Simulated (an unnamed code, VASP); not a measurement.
TaAs in VASP and in the unnamed code

Contents of INCAR:

```
SYSTEM = TaAs
  PREC = Accurate
  ENCUT = 600
  EDIFF = 1E-6
  ISMEAR = 0
  SIGMA = 0.1
  LREAL = .FALSE.
  LASPH = .TRUE.
  NELM = 60
  ALGO = Fast
  ISIF = 3
  LWAVE = .FALSE.
  LCHARG = .FALSE.
  GGA = PE
  IBRION = 2
  NSW = 80
  EDIFFG = -0.015
```

The input KPOINTS:

```
regular mesh
0
G
  8 8 6
  0 0 0
```

The input POSCAR:

```
TaAs
1.0
    1.7077174774     -2.9578534359      3.4820585712
   -1.7077174774      2.9578534359      3.4820585712
   -5.1231524323     -2.9578534359      0.0000000000
Ta As
4 4
Direct
    0.7500000000      0.7500000000      0.3333333333
    0.2500000000      0.2500000000      0.3333333333
    0.0000000000      0.5000000000      0.8333333333
    0.5000000000      0.0000000000      0.8333333333
    0.5000000000      0.5000000000      0.0000000000
    0.0000000000      0.0000000000      0.0000000000
    0.7500000000      0.2500000000      0.5000000000
    0.2500000000      0.7500000000      0.5000000000
```

Input for the unnamed code:

```yaml
crystal:
  lattice:
    - [1.7077174774, -2.9578534359, 3.4820585712]
    - [-1.7077174774, 2.9578534359, 3.4820585712]
    - [-5.1231524323, -2.9578534359, 0.0]
  atoms:
    - { symbol: Ta, position: [0.75, 0.75, 0.3333333333] }
    - { symbol: Ta, position: [0.25, 0.25, 0.3333333333] }
    - { symbol: Ta, position: [0.0, 0.5, 0.8333333333] }
    - { symbol: Ta, position: [0.5, 0.0, 0.8333333333] }
    - { symbol: As, position: [0.5, 0.5, 0.0] }
    - { symbol: As, position: [0.0, 0.0, 0.0] }
    - { symbol: As, position: [0.75, 0.25, 0.5] }
    - { symbol: As, position: [0.25, 0.75, 0.5] }
basis:
  ecutwfc: 420
kpoints:
  mp_grid: { grid: [8, 8, 6] }
hamiltonian:
  xc: pbe
scf:
  occupations: { method: gaussian, width: 0.1 }
output:
  forces: true
  stress: true
  eigenvalues: true
  write_density: true
  write_potential: true
  elf: true
  volumetric_format: npy
relax:
  adjacent_minimum: "off"
  f_tol: 0.015
  max_steps: 60
  cell: { stress_tol: 0.15 }
```

Alike in both runs: task relaxation of cell and atoms; functional PBE; k mesh 8 × 8 × 6; occupations gaussian, width 0.1 eV; no spin polarisation.

|  | VASP | unnamed code |
| --- | --- | --- |
| version | VASP 6.6.1 | unnamed code |
| potentials or method | VASP PAW PBE potentials, release 64 (Ta_pv, As) | scalar-relativistic, plane waves, PAW |
| plane-wave cutoff (eV) | 600 | 420 |
| valence electrons in the cell | 64 | 112 |

The unnamed code gave:

| Quantity | Value |
| --- | --- |
| gap on the k mesh at the Fermi level, each at its own relaxed structure (eV) | none |
| relaxed volume (Å³/atom) | 17.59 |
| relaxed length of the cell vector where the two differ most in proportion (Å) | 4.877 |

Which values does VASP return?

gap on the k mesh at the Fermi level, each at its own relaxed structure (eV): none; relaxed volume (Å³/atom): 17.63; relaxed length of the cell vector where the two differ most in proportion (Å): 4.882.

A gap of «none» marks a metal or a gap that the smearing closes. VASP's potentials hold 64 valence electrons a cell and the unnamed code's 112, so a difference there can come from the potentials and not from the codes.

Spin-orbit coupling is off throughout.

Time and hardware:

- unnamed code: 86 s of wall time on 1 thread of an Intel Xeon 6975P-C (Granite Rapids), started by `dft run input.yaml --threads 1 --pin off --max-ram 2560MiB --backend cpu --events-out ev --progress --plain --runs-dir out`.

Each time is that of a single run on a shared host, so it is rough. The unnamed code's time covers its whole relaxation, of 2 steps. The unnamed code was a development build.
